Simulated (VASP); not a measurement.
# YCu (P4mm) in VASP: single point with LDA

Aim: the single point of YCu with LDA.

All numbers are computed with VASP 6.6.1; they aren't measurements. Logs are shortened: lines on timing, memory, paths and dates and some standing lists are left out, and cuts for length are marked.

**1. The cell of the first run**

It takes space group P4mm (No. 99, tetragonal). Conventional cell: a = 3.458 Å, b = 3.458 Å, c = 3.458 Å, α = 90.00°, β = 90.00°, γ = 90.00°. Y (site symmetry 4mm) has 8 Cu at 2.94 to 3.05 Å and 6 Y at 3.46 Å within 3.9 Å. Within 3.9 Å of Cu (site symmetry 4mm) lie 8 Y at 2.94 to 3.05 Å and 6 Cu at 3.46 Å.

**2. Single point, LDA (atom 1 (Y) moved by (-0.100, +0.000) A along y and z)**

INCAR

```
SYSTEM = YCu
PREC = Accurate
ENCUT = 600
EDIFF = 1E-6
ISMEAR = 0
SIGMA = 0.15
LREAL = .FALSE.
LASPH = .TRUE.
NELM = 120
ALGO = Normal
ISIF = 2
LWAVE = .FALSE.
LCHARG = .FALSE.
GGA = CA
NBANDS = 18
GGA_COMPAT = .FALSE.
```

KPOINTS

```
regular mesh
0
G
  14 14 14
  0 0 0
```

POSCAR

```
YCu
1.0
    3.4581153900      0.0000000000      0.0000000000
    0.0000000000      3.4581153900      0.0000000000
    0.0000000000      0.0000000000      3.4581153900
Y Cu
1 1
Direct
    0.0000000000     -0.0289174850      0.0000000000
    0.5000000000      0.5000000000      0.5000000000
```

Potentials or basis: VASP PAW LDA potentials, release 64 (Y_sv, Cu).

The run is started by

```sh
$ cat potpaw_LDA.64/Y_sv/POTCAR potpaw_LDA.64/Cu/POTCAR > POTCAR
$ mpirun -np 1 vasp_std > vasp.out
```

OUTCAR:

```text
SYSTEM = YCu
   PREC = Accurate
   ENCUT = 600
   EDIFF = 1E-6
   ISMEAR = 0
   LREAL = .FALSE.
   LASPH = .TRUE.
   NELM = 120
   ISIF = 2
   GGA = CA

 ion  position               nearest neighbor table
   1  0.000  0.971  0.000-   2 2.94   2 2.94   2 2.94   2 2.94   2 3.05   2 3.05   2 3.05   2 3.05

   2  0.500  0.500  0.500-   1 2.94   1 2.94   1 2.94   1 2.94   1 3.05   1 3.05   1 3.05   1 3.05

  LATTYP: Found a simple cubic cell.
 ALAT       =     3.4581153900

  Lattice vectors:

 A1 = (   3.4581153900,   0.0000000000,   0.0000000000)
 A2 = (   0.0000000000,   3.4581153900,   0.0000000000)
 A3 = (   0.0000000000,   0.0000000000,   3.4581153900)

Analysis of symmetry for initial positions (statically):
=====================================================================
 Subroutine PRICEL returns:
 Original cell was already a primitive cell.

 Routine SETGRP: Setting up the symmetry group for a
 simple cubic supercell.

 Subroutine GETGRP returns: Found  8 space group operations
 (whereof  8 operations were pure point group operations)
 out of a pool of 48 trial point group operations.

The static configuration has the point symmetry C_4v.

Analysis of symmetry for dynamics (positions and initial velocities):
=====================================================================
 Subroutine PRICEL returns:
 Original cell was already a primitive cell.

 Routine SETGRP: Setting up the symmetry group for a
 simple cubic supercell.

 Subroutine GETGRP returns: Found  8 space group operations
 (whereof  8 operations were pure point group operations)
 out of a pool of 48 trial point group operations.

The dynamic configuration has the point symmetry C_4v.

 Subroutine INISYM returns: Found  8 space group operations
 (whereof  8 operations are pure point group operations),
 and found     1 'primitive' translations

----------------------------------------------------------------------------------------

                                     Primitive cell

  volume of cell :      41.3541

  direct lattice vectors                    reciprocal lattice vectors
     3.458115390  0.000000000  0.000000000     0.289174850  0.000000000  0.000000000
     0.000000000  3.458115390  0.000000000     0.000000000  0.289174850  0.000000000
     0.000000000  0.000000000  3.458115390     0.000000000  0.000000000  0.289174850

  length of vectors
     3.458115390  3.458115390  3.458115390     0.289174850  0.289174850  0.289174850

  position of ions in fractional coordinates (direct lattice)
     0.000000000  0.971082515  0.000000000
     0.500000000  0.500000000  0.500000000

  ion indices of the primitive-cell ions
   primitive index   ion index
                 1           1
                 2           2

----------------------------------------------------------------------------------------

 KPOINTS: regular mesh

Automatic generation of k-mesh.
 Grid dimensions read from file:
 generate k-points for:   14   14   14

 Generating k-lattice:

  Cartesian coordinates                     Fractional coordinates (reciprocal lattice)
     0.020655346  0.000000000  0.000000000     0.071428571  0.000000000  0.000000000
     0.000000000  0.020655346  0.000000000     0.000000000  0.071428571  0.000000000
     0.000000000  0.000000000  0.020655346     0.000000000  0.000000000  0.071428571

  Length of vectors
     0.020655346  0.020655346  0.020655346

  Shift w.r.t. Gamma in fractional coordinates (k-lattice)
     0.000000000  0.000000000  0.000000000

 Subroutine IBZKPT returns following result:
 ===========================================

 Found    288 irreducible k-points:

 Following reciprocal coordinates:
            Coordinates               Weight
  0.000000  0.000000  0.000000      1.000000
  0.071429  0.000000  0.000000      4.000000
  0.000000  0.071429  0.000000      2.000000
  0.142857  0.000000  0.000000      4.000000
  0.000000  0.142857  0.000000      2.000000
  0.214286  0.000000  0.000000      4.000000
[... 16 lines left out ...]
  0.071429  0.000000  0.214286      8.000000
  0.285714  0.071429  0.000000      8.000000
 [... further k-points ...]
   k-points           NKPTS =    288   k-points in BZ     NKDIM =    288   number of bands    NBANDS=     18
   number of dos      NEDOS =    301   number of ions     NIONS =      2
   total plane-waves  NPLWV =  21952
   dimension x,y,z NGX =    28 NGY =   28 NGZ =   28
   dimension x,y,z NGXF=    56 NGYF=   56 NGZF=   56
   ions per type =               1   1
   NGX,Y,Z   is equivalent  to a cutoff of  13.46, 13.46, 13.46 a.u.
   NGXF,Y,Z  is equivalent  to a cutoff of  26.92, 26.92, 26.92 a.u.
 SYSTEM =  YCu
   PREC   = accura    normal or accurate (medium, high low for compatibility)
   ISTART =      0    job   : 0-new  1-cont  2-samecut
   ICHARG =      2    charge: 1-file 2-atom 10-const
   ISPIN  =      1    spin polarized calculation?
   LNONCOLLINEAR =      F non collinear calculations
   LSORBIT =      F    spin-orbit coupling
   LASPH  =      T    aspherical Exc in radial PAW
   ENCUT  =  600.0 eV  44.10 Ry    6.64 a.u.   6.91  6.91  6.91*2*pi/ulx,y,z
   NELM   =    120;   NELMIN=  2; NELMDL= -5     # of ELM steps
   EDIFF  = 0.1E-05   stopping-criterion for ELM
   LREAL  =      F    real-space projection
   EDIFFG = 0.1E-04   stopping-criterion for IOM
   NSW    =      0    number of steps for IOM
   IBRION =     -1    ionic relax: 0-MD 1-quasi-New 2-CG
   NFREE  =      0    steps in history (QN), initial steepest desc. (CG)
   ISIF   =      2    stress and relaxation
   ISYM   =      2    0-nonsym 1-usesym 2-fastsym
   POTIM  = 0.5000    time-step for ionic-motion
   TEBEG  =    0.0;   TEEND  =   0.0 temperature during run
   PSTRESS=    0.0 pullay stress
   NELECT =      22.0000    total number of electrons
   NUPDOWN=      -1.0000    fix difference up-down
   EMIN   =  10.00;   EMAX   =-10.00  energy-range for DOS
   EFERMI =   0.00;   METHOD = LEGACY
   ISMEAR =     0;   SIGMA  =   0.15  broadening in eV -4-tet -1-fermi 0-gaus
   EFERMI_NEDOS =   21; number of points for ismear=-14 and -15
   IALGO  =     38    algorithm
   IMIX   =      4    mixing-type and parameters
     AMIX     =   0.40;   BMIX     =  1.00
     AMIX_MAG =   1.60;   BMIX_MAG =  1.00
  volume/ion in A,a.u.               =      20.68       139.54
  Fermi-wavevector in a.u.,A,eV,Ry     =   1.326507  2.506735 23.941098  1.759621
  Thomas-Fermi vector in A             =   2.455889
   LORBIT       =      0    0 simple, 1 ext, 2 COOP (PROOUT), +10 PAW based schemes
   GGA     = CA    functional components
   LHFCALC =     F    Hartree Fock is set to
   AEXX    =    0.0000 exact exchange contribution
   IVDW    =     0    specifies the selected vdW correction
   LEPSILON=     F    determine dielectric tensor
   LRPA    =     F    only Hartree local field effects (RPA)
 non-spin polarized calculation
 Gauss-broadening in eV      SIGMA  =   0.15
  energy-cutoff  :      600.00
  volume of cell :       41.35
 maximum number of plane-waves:      1406
 NGX is ok and might be reduce to    28

 number of electron      22.0000018 magnetization

 Free energy of the ion-electron system (eV)
  ---------------------------------------------------
  ext. energy  EPLUGINS =         0.00000000
  ---------------------------------------------------
  free energy    TOTEN  =       -12.05083050 eV

  energy without entropy =      -12.03781105  energy(sigma->0) =      -12.04432077

 E-fermi :   4.5862     XC(G=0): -10.9840

 val. band max:        4.5678130410   @ k =   0.2857   0.2857   0.1429
 cond. band min:       4.6011147900   @ k =   0.5000   0.5000   0.1429
 fundamental gap:      0.0333017490
 Fermi energy:         4.5861795246

 k-point     1 :       0.0000    0.0000    0.0000
  band No.  band energies     occupation
      1     -37.8553      2.00000
      2     -17.7796      2.00000
      3     -17.7792      2.00000
      4     -17.7792      2.00000
      5      -1.9211      2.00000
      6       0.9074      2.00000
[... 10 lines left out ...]
     17      10.6414      0.00000
     18      10.6859      0.00000

 k-point     2 :       0.0714    0.0000    0.0000
  band No.  band energies     occupation
      1     -37.8535      2.00000
      2     -17.8034      2.00000
      3     -17.7776      2.00000
      4     -17.7772      2.00000
      5      -1.8352      2.00000
      6       0.9305      2.00000
[... 10 lines left out ...]
     17      11.1155      0.00000
     18      11.1540      0.00000

 k-point     3 :       0.0000    0.0714    0.0000
  band No.  band energies     occupation
      1     -37.8535      2.00000
      2     -17.8037      2.00000
      3     -17.7772      2.00000
      4     -17.7772      2.00000
      5      -1.8354      2.00000
      6       0.9248      2.00000
[... 10 lines left out ...]
     17      11.1099      0.00000
     18      11.1099      0.00000

 k-point     4 :       0.1429    0.0000    0.0000
  band No.  band energies     occupation
      1     -37.8484      2.00000
      2     -17.8705      2.00000
      3     -17.7720      2.00000
      4     -17.7717      2.00000
      5      -1.5832      2.00000
      6       0.9839      2.00000
[... 375 lines left out ...]
      4     -17.7617      2.00000
      5      -1.1084      2.00000
      6       1.0642      2.00000
[... 10 lines left out ...]
     17      12.5232      0.00000
     18      13.0944      0.00000

 k-point    23 :       0.0714    0.0000    0.2143
  band No.  band energies     occupation
      1     -37.8393      2.00000
      2     -17.9633      2.00000
      3     -17.7870      2.00000
      4     -17.7619      2.00000
      5      -1.1068      2.00000
      6       1.0741      2.00000
[... 10 lines left out ...]
     17      12.5312      0.00000
     18      13.1159      0.00000

 k-point    24 :       0.2857    0.0714    0.0000
  band No.  band energies     occupation
      1     -37.8312      2.00000
      2     -18.0665      2.00000
      3     -17.7779      2.00000
      4     -17.7527      2.00000
      5      -0.5903      2.00000
      6       1.1496      2.00000
[... 10 lines left out ...]
     17      13.3605      0.00000
     18      14.0356      0.00000

 [... further k-points ...]

------------------------ aborting loop because EDIFF is reached ----------------------------------------

  FORCE on cell =-STRESS in cart. coord.  units (eV):
  Direction    XX          YY          ZZ          XY          YZ          ZX
  --------------------------------------------------------------------------------------
  -------------------------------------------------------------------------------------
  Total       -1.1787497     -1.1893228     -1.1787497      0.0000000      0.0000000      0.0000000
  in kB      -45.6681824    -46.0778161    -45.6681824      0.0000000      0.0000000      0.0000000
  external PRESSURE =     -45.8047270 kB  Pullay stress =       0.0000000 kB

 VOLUME and BASIS-vectors are now :
 -----------------------------------------------------------------------------
  energy-cutoff  :      600.00
  volume of cell :       41.35
      direct lattice vectors                 reciprocal lattice vectors
     3.458115390  0.000000000  0.000000000     0.289174850  0.000000000  0.000000000
     0.000000000  3.458115390  0.000000000     0.000000000  0.289174850  0.000000000
     0.000000000  0.000000000  3.458115390     0.000000000  0.000000000  0.289174850

 POSITION                                       TOTAL-FORCE (eV/Angst)
 -----------------------------------------------------------------------------------
      0.00000      3.35812      0.00000        -0.000000      0.232337      0.000000
      1.72906      1.72906      1.72906         0.000000     -0.232337     -0.000000
 -----------------------------------------------------------------------------------
    total drift:                                0.000000     -0.000030      0.000000

  FREE ENERGIE OF THE ION-ELECTRON SYSTEM (eV)
  ---------------------------------------------------
  free  energy   TOTEN  =       -12.0508304966 eV

  energy  without entropy=      -12.0378110528  energy(sigma->0) =      -12.04432077
```

Wall time 7.2 min (1 thread of Intel Xeon 8259CL, shared host); peak memory 0.41 GiB.

Results:

```
Free energy            : -12.0508 eV
Pressure               : -4.6 GPa
Largest force          : 0.232 eV/Å
Band gap on the k mesh : zero (bands 11 and 12 overlap by 2.33 eV)
```

Forces in eV/Å, atoms in the order of the input:
```
Y    0.000  0.232  0.000
Cu   0.000 -0.232  0.000
```

Levels at points of the mesh, in eV from the Fermi level:
```tsv
k point	band 9	band 10	band 11	band 12	band 13	band 14
(0.00, 0.00, 0.00)	-2.96	-2.96	0.40	0.43	4.72	4.72
(0.50, 0.00, 0.00)	-3.01	-2.88	-2.12	0.32	1.74	1.77
(0.00, 0.50, 0.00)	-3.01	-2.89	-2.11	0.32	1.74	1.74
(0.50, 0.50, 0.00)	-2.67	-2.12	0.58	0.68	0.97	3.35
(0.50, 0.00, 0.50)	-2.68	-2.14	0.68	0.68	0.84	3.35
(0.50, 0.50, 0.50)	-2.66	-1.67	-1.65	-1.65	1.55	6.16
```

Caveat: the cell differs from its parent crystal (atom 1 (Y) moved by (-0.100, +0.000) A along y and z); the cell stands under tension.

The gap in the log of VASP goes by the Fermi energy; the results here count the filled bands.